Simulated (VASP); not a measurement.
Write the native input for VASP 6.6.1 that does the following.

* Task: single point
* Functional: PBE
* Potentials or basis: VASP PAW PBE potentials, release 64 (Si, C)
* Cutoff: 600 eV
* k mesh: 1 × 1 × 1, shifted
* Occupations: gaussian, width 0.01 eV
* Spin: no spin polarisation
* Dipole correction: no
* Further INCAR settings: ALGO = Normal; EDIFF = 1e-06; NBANDS = 11

The structure of SiC lies in POSCAR:

```
SiC
1.0
    0.0000000000      2.1449594900      2.1449594900
    2.1449594900      0.0000000000      2.1449594900
    2.1449594900      2.1449594900      0.0000000000
Si C
1 1
Direct
    0.0000000000      0.0000000000      0.0000000000
    0.2720000000      0.2500000000      0.2360000000
```

The input as run:

INCAR

```
  PREC = Accurate
  ENCUT = 600
  EDIFF = 1E-6
  ISMEAR = 0
  SIGMA = 0.01
  LREAL = F
  LASPH = T
  NELM = 120
  ALGO = Normal
  ISIF = 2
  LWAVE = F
  LCHARG = F
  GGA = PE
  NBANDS = 11
  GGA_COMPAT = F
```

KPOINTS

```
Automatic mesh
0
Gamma
  1 1 1
  0.5 0.5 0.5
```

Potentials or basis: VASP PAW PBE potentials, release 64 (Si, C).

Command:

```console
$ cat potpaw_PBE.64/Si/POTCAR potpaw_PBE.64/C/POTCAR > POTCAR
$ mpirun -np 1 vasp_std > vasp.out
```

Results of the run:

```json
{
  "Pressure": "21.1 GPa",
  "Largest force": "1.444 eV/Å",
  "Band gap on the k mesh": "6.43 eV, indirect (the least direct gap lies 2.3 meV higher)"
}
```

Caveat: the k points lie up to 2.54 Å⁻¹ apart; forces of over 1 eV/Å act on the atoms, so gaps and moduli don't describe the material at rest.

Run time: 3.6 s on 1 thread of Intel Xeon 8259CL, on a shared host, peak memory 0.13 GiB.
